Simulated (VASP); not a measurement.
Slab: MoSe2, a slab with vacuum.

```
Mo Se
1.0
     3.46355    0.00000    0.00000
    -1.73177    2.99952    0.00000
     0.00000    0.00000   18.00000
Mo Se
1 2
Direct
  0.33333 0.66667 0.50000
  0.66667 0.33333 0.58880
  0.66667 0.33333 0.41120
```

Base run:

- Program: VASP 6.6.1
- Functional: r2SCAN
- Potentials or basis: VASP PAW PBE potentials, release 64 (Mo_sv, Se)
- Cutoff: 440 eV
- k mesh: 6 × 6 × 1
- Occupations: fermi-dirac, width 0.05 eV
- Spin: no spin polarisation

Its results: band gap on the k mesh 0.79 eV, indirect (least direct gap 1.13 eV); largest force 0.213 eV/Å.

Task: The run is repeated on the same cell with these changes: functional from r2SCAN to HSE06; cutoff from 440 eV to 400 eV. What comes out?

Result: Band gap on the k mesh 1.14 eV, indirect (least direct gap 1.39 eV); largest force 0.076 eV/Å.

HSE06 gives the wider gap, since exact exchange removes part of the self-interaction.

Caveats: the PAW data sets were made with another functional, which shifts forces and pressure a little.

A k mesh can miss the band edges.

Wall times with 3 atoms in the input: r2SCAN single point, 1.8 min; HSE06 single point, 30 min. They ran on one MPI rank of Intel Xeon 6975P-C. Launch command: `mpirun -np 1 vasp_std > vasp.out`. The times give a sense of scale, and aren't a controlled comparison. The hosts were shared with other jobs, which can slow a run.
